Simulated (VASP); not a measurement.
# Ga2BAs3 (P-6m2) in VASP: single point with PBE

Aim: the single point of Ga2BAs3 with PBE.

Program: VASP 6.6.1. These are calculated values, not measurements. Logs are shortened: lines on timing, memory, paths and dates and some standing lists are left out, and cuts for length are marked.

### 1 The cell of the first run

It takes space group P-6m2 (No. 187, hexagonal). Conventional cell: a = 4.226 Å, b = 4.226 Å, c = 7.846 Å, α = 90.00°, β = 90.00°, γ = 120.00°. Within 4.3 Å of Ga (site symmetry 3m) lie 9 As at 3.09 to 3.17 Å and 3 B at 3.09 Å and 8 Ga at 3.81 to 4.23 Å. B (site symmetry -6m2) has 3 As at 2.44 Å and 6 Ga at 3.09 Å within 3.2 Å. Within 3.2 Å of As (site symmetry -6m2) lie 3 As at 2.44 Å and 6 Ga at 3.17 Å. As (site symmetry -6m2) has 3 B at 2.44 Å and 6 Ga at 3.09 Å within 3.2 Å. As (site symmetry -6m2) has 3 As at 2.44 Å and 6 Ga at 3.17 Å within 3.2 Å.

The cell was generated, and may not be a known phase.

### 2 Single point, PBE

File INCAR:

```
SYSTEM = Ga2BAs3
ALGO = Normal ; EDIFF = 1E-6
ENCUT = 500 ; GGA = PE
GGA_COMPAT = .FALSE. ; ISIF = 2
ISMEAR = 0 ; LASPH = .TRUE.
LCHARG = .TRUE. ; LELF = .TRUE.
LREAL = .FALSE. ; LVHAR = .TRUE.
LWAVE = .FALSE. ; NBANDS = 31
NELM = 120 ; PREC = Accurate
SIGMA = 0.2
```

File KPOINTS:

```
k-points
0
G
  5 5 2
  0 0 0
```

File POSCAR:

```
Ga2BAs3
1.0
    4.2255320583      0.0000000030      0.0000000000
   -2.1127660317      3.6594181055      0.0000000000
    0.0000000000      0.0000000000      7.8460753519
Ga B As
2 1 3
Direct
    0.3333333333      0.6666666667      0.2425137767
    0.3333333333      0.6666666667      0.7574862233
    0.6666666667      0.3333333333      0.0000000000
    0.6666666667      0.3333333333      0.5000000000
    0.0000000000      0.0000000000      0.0000000000
    0.0000000000      0.0000000000      0.5000000000
```

Potentials or basis: VASP PAW PBE potentials, release 64 (Ga_d, B, As).

Command:

```bash
$ cat potpaw_PBE.64/Ga_d/POTCAR potpaw_PBE.64/B/POTCAR potpaw_PBE.64/As/POTCAR > POTCAR
$ mpirun -np 1 vasp_std > vasp.out
```

OUTCAR:

```text
SYSTEM = Ga2BAs3
   EDIFF = 1E-6
   ENCUT = 500
   GGA = PE
   ISIF = 2
   ISMEAR = 0
   LASPH = .TRUE.
   LREAL = .FALSE.
   NELM = 120
   PREC = Accurate

 ion  position               nearest neighbor table
   1  0.333  0.667  0.243-
   2  0.333  0.667  0.757-
   3  0.667  0.333  0.000-   5 2.44   5 2.44   5 2.44
   4  0.667  0.333  0.500-   6 2.44   6 2.44   6 2.44
   5  0.000  0.000  0.000-   3 2.44   3 2.44   3 2.44
   6  0.000  0.000  0.500-   4 2.44   4 2.44   4 2.44

  LATTYP: Found a hexagonal cell.
 ALAT       =     4.2255320583
 C/A-ratio  =     1.8568254231

  Lattice vectors:

 A1 = (   4.2255320583,   0.0000000030,   0.0000000000)
 A2 = (  -2.1127660317,   3.6594181055,   0.0000000000)
 A3 = (   0.0000000000,   0.0000000000,   7.8460753519)

Analysis of symmetry for initial positions (statically):
=====================================================================
 Subroutine PRICEL returns:
 Original cell was already a primitive cell.

 Routine SETGRP: Setting up the symmetry group for a
 hexagonal supercell.

 Subroutine GETGRP returns: Found 12 space group operations
 (whereof 12 operations were pure point group operations)
 out of a pool of 24 trial point group operations.

The static configuration has the point symmetry D_3h.

Analysis of symmetry for dynamics (positions and initial velocities):
=====================================================================
 Subroutine PRICEL returns:
 Original cell was already a primitive cell.

 Routine SETGRP: Setting up the symmetry group for a
 hexagonal supercell.

 Subroutine GETGRP returns: Found 12 space group operations
 (whereof 12 operations were pure point group operations)
 out of a pool of 24 trial point group operations.

The dynamic configuration has the point symmetry D_3h.

 Subroutine INISYM returns: Found 12 space group operations
 (whereof 12 operations are pure point group operations),
 and found     1 'primitive' translations

----------------------------------------------------------------------------------------

                                     Primitive cell

  volume of cell :     121.3238

[... 79 lines left out ...]
   ENCUT  =  500.0 eV  36.75 Ry    6.06 a.u.   7.70  7.70 14.31*2*pi/ulx,y,z
   NELM   =    120;   NELMIN=  2; NELMDL= -5     # of ELM steps
   EDIFF  = 0.1E-05   stopping-criterion for ELM
   LREAL  =      F    real-space projection
   EDIFFG = 0.1E-04   stopping-criterion for IOM
   NSW    =      0    number of steps for IOM
   IBRION =     -1    ionic relax: 0-MD 1-quasi-New 2-CG
   NFREE  =      0    steps in history (QN), initial steepest desc. (CG)
   ISIF   =      2    stress and relaxation
   ISYM   =      2    0-nonsym 1-usesym 2-fastsym
   POTIM  = 0.5000    time-step for ionic-motion
   TEBEG  =    0.0;   TEEND  =   0.0 temperature during run
   PSTRESS=    0.0 pullay stress
   NELECT =      44.0000    total number of electrons
   NUPDOWN=      -1.0000    fix difference up-down
   EMIN   =  10.00;   EMAX   =-10.00  energy-range for DOS
   EFERMI =   0.00;   METHOD = LEGACY
   ISMEAR =     0;   SIGMA  =   0.20  broadening in eV -4-tet -1-fermi 0-gaus
   EFERMI_NEDOS =   21; number of points for ismear=-14 and -15
   IALGO  =     38    algorithm
   IMIX   =      4    mixing-type and parameters
     AMIX     =   0.40;   BMIX     =  1.00
     AMIX_MAG =   1.60;   BMIX_MAG =  1.00
  volume/ion in A,a.u.               =      20.22       136.46
  Fermi-wavevector in a.u.,A,eV,Ry     =   1.167465  2.206188 18.544384  1.362974
  Thomas-Fermi vector in A             =   2.303964
   LORBIT       =      0    0 simple, 1 ext, 2 COOP (PROOUT), +10 PAW based schemes
   GGA     = PE    functional components
   LHFCALC =     F    Hartree Fock is set to
   AEXX    =    0.0000 exact exchange contribution
   IVDW    =     0    specifies the selected vdW correction
   LEPSILON=     F    determine dielectric tensor
   LRPA    =     F    only Hartree local field effects (RPA)
 non-spin polarized calculation
 Gauss-broadening in eV      SIGMA  =   0.20
  energy-cutoff  :      500.00
  volume of cell :      121.32
 maximum number of plane-waves:      3100
 NGX is ok and might be reduce to    32

 number of electron      43.9999989 magnetization

 Free energy of the ion-electron system (eV)
  ---------------------------------------------------
  ext. energy  EPLUGINS =         0.00000000
  ---------------------------------------------------
  free energy    TOTEN  =       -22.40710502 eV

  energy without entropy =      -22.35892353  energy(sigma->0) =      -22.38301427

 E-fermi :   4.6593     XC(G=0): -10.0694

 val. band max:        4.6491405004   @ k =   0.4000   0.2000   0.0000
 cond. band min:       4.6898453548   @ k =   0.4000   0.0000   0.0000
 fundamental gap:      0.0407048545
 Fermi energy:         4.6593308954

 k-point     1 :       0.0000    0.0000    0.0000
  band No.  band energies     occupation
      1     -10.1487      2.00000
      2     -10.1302      2.00000
      3     -10.1302      2.00000
      4     -10.1201      2.00000
      5     -10.1201      2.00000
      6     -10.1191      2.00000
[... 329 lines left out ...]
     30       9.3256      0.00000
     31       9.7359      0.00000

------------------------ aborting loop because EDIFF is reached ----------------------------------------

  FORCE on cell =-STRESS in cart. coord.  units (eV):
  Direction    XX          YY          ZZ          XY          YZ          ZX
  --------------------------------------------------------------------------------------
  -------------------------------------------------------------------------------------
  Total        0.3430680      0.3430680     -0.1448791      0.0000000      0.0000000      0.0000000
  in kB        4.5304872      4.5304872     -1.9132438      0.0000000      0.0000000      0.0000000
  external PRESSURE =       2.3825769 kB  Pullay stress =       0.0000000 kB

 VOLUME and BASIS-vectors are now :
 -----------------------------------------------------------------------------
  energy-cutoff  :      500.00
  volume of cell :      121.32
      direct lattice vectors                 reciprocal lattice vectors
     4.225532058  0.000000003  0.000000000     0.236656588  0.136633745  0.000000000
    -2.112766032  3.659418105  0.000000000    -0.000000000  0.273267490  0.000000000
     0.000000000  0.000000000  7.846075352     0.000000000  0.000000000  0.127452255

 POSITION                                       TOTAL-FORCE (eV/Angst)
 -----------------------------------------------------------------------------------
     -0.00000      2.43961      1.90278        -0.000000     -0.000000      0.009215
     -0.00000      2.43961      5.94329        -0.000000     -0.000000     -0.009215
      2.11277      1.21981      0.00000         0.000000      0.000000     -0.000000
      2.11277      1.21981      3.92304         0.000000      0.000000     -0.000000
      0.00000      0.00000      0.00000         0.000000      0.000000     -0.000000
      0.00000      0.00000      3.92304         0.000000      0.000000     -0.000000
 -----------------------------------------------------------------------------------
    total drift:                                0.000006     -0.000003     -0.000000

  FREE ENERGIE OF THE ION-ELECTRON SYSTEM (eV)
  ---------------------------------------------------
  free  energy   TOTEN  =       -22.4071050221 eV

  energy  without entropy=      -22.3589235266  energy(sigma->0) =      -22.38301427
```

OSZICAR:

```text
N       E                     dE             d eps       ncg     rms          rms(c)
DAV:   1     0.305377441971E+03    0.30538E+03   -0.19355E+04   641   0.178E+03
DAV:   2     0.173562806043E+02   -0.28802E+03   -0.27644E+03   657   0.454E+02
DAV:   3    -0.206733338374E+02   -0.38030E+02   -0.36417E+02   718   0.119E+02
DAV:   4    -0.225628932450E+02   -0.18896E+01   -0.18528E+01   780   0.259E+01
DAV:   5    -0.226109090967E+02   -0.48016E-01   -0.47938E-01   721   0.390E+00    0.491E+00
DAV:   6    -0.224286070882E+02    0.18230E+00   -0.48361E-01   890   0.537E+00    0.284E+00
DAV:   7    -0.224121656769E+02    0.16441E-01   -0.15143E-01   783   0.160E+00    0.120E+00
DAV:   8    -0.224073427108E+02    0.48230E-02   -0.41350E-02   770   0.877E-01    0.310E-01
DAV:   9    -0.224071325553E+02    0.21016E-03   -0.35040E-03   692   0.369E-01    0.820E-02
DAV:  10    -0.224070916634E+02    0.40892E-04   -0.68141E-04   893   0.109E-01    0.300E-02
DAV:  11    -0.224071013966E+02   -0.97332E-05   -0.86654E-05   720   0.648E-02    0.147E-02
DAV:  12    -0.224071049848E+02   -0.35882E-05   -0.10654E-05   699   0.173E-02    0.262E-03
DAV:  13    -0.224071050221E+02   -0.37333E-07   -0.11531E-06   510   0.808E-03
   1 F= -.22407105E+02 E0= -.22383014E+02  d E =-.481815E-01
```

It took 35 s on 1 thread of Intel Xeon 8481C, shared host; peak memory 0.25 GiB.

What came out:

| Item | Value |
| --- | --- |
| Free energy | -22.4071 eV |
| Pressure | 0.2 GPa |
| Largest force | 0.009 eV/Å |
| Band gap on the k mesh | zero (bands 22 and 23 overlap by 0.38 eV) |

Forces in eV/Å, atoms in the order of the input:
```
Ga   0.000  0.000  0.009
Ga   0.000  0.000 -0.009
B    0.000  0.000  0.000
As   0.000  0.000  0.000
As   0.000  0.000  0.000
As   0.000  0.000  0.000
```

Stress tensor (GPa, compression positive):
```
 0.45  0.00  0.00
 0.00  0.45  0.00
 0.00  0.00 -0.19
```

Caveat: the k points lie up to 0.40 Å⁻¹ apart; semilocal functionals underestimate gaps, and a narrow one can read as zero.

The gap in the log of VASP goes by the Fermi energy; the results here count the filled bands.